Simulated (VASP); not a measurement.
Write the native input for VASP 6.6.1 that does the following.

```yaml
Task: single point
Functional: PBE
Potentials_or_basis: VASP PAW PBE potentials, release 64 (Co)
Cutoff: 600 eV
k_mesh: 4 × 4 × 2
Occupations: gaussian, width 0.1 eV
Spin: non-collinear spin, typed start
Starting_moments: "[[0.0, 0.0, 1.8], [0.0, 0.0, 1.8]] μB"
Dipole_correction: no
Further_INCAR_settings: ALGO = Normal; EDIFF = 1e-06; NBANDS = 30
```

The structure of Co lies in POSCAR:

```
Co
1.0
    2.5049787180      0.0000000000      0.0000000000
   -1.2524893590      2.1693752054      0.0000000000
    0.0000000000      0.0000000000      4.0657193472
Co
2
Direct
    0.3333333330      0.6666666670      0.2500000000
    0.6666666670      0.3333333330      0.7500000000
```

One way to write it, as run:

INCAR

```
PREC = Accurate
ENCUT = 600
EDIFF = 1E-6
ISMEAR = 0
SIGMA = 0.1
LREAL = False
LASPH = True
NELM = 200
ALGO = Normal
ISIF = 2
LWAVE = False
LCHARG = False
LNONCOLLINEAR = True
MAGMOM = 0 0 1.8 0 0 1.8
LORBIT = 11
LMAXMIX = 4
GGA = PE
NBANDS = 30
GGA_COMPAT = False
```

KPOINTS

```
regular mesh
0
Gamma
  4 4 2
```

Potentials or basis: VASP PAW PBE potentials, release 64 (Co).

Run with:

```bash
$ cat potpaw_PBE.64/Co/POTCAR > POTCAR
$ mpirun -np 1 vasp_ncl > vasp.out
```

It gave:

| Quantity | Value |
| --- | --- |
| Pressure | -2.8 GPa |
| Band gap on the k mesh | zero (bands 18 and 19 overlap by 2.15 eV) |
| Net moment | 3.37 μB per cell |
| Valence electrons inside the program's atomic spheres | Co 8.24 |

Caveat: the k points lie up to 0.77 Å⁻¹ apart, too coarse for converged energies and pressures of a metal.

It took 68 s on 1 thread of Intel(R) Xeon(R) Processor (Emerald Rapids), on a shared host, peak memory 0.19 GiB.
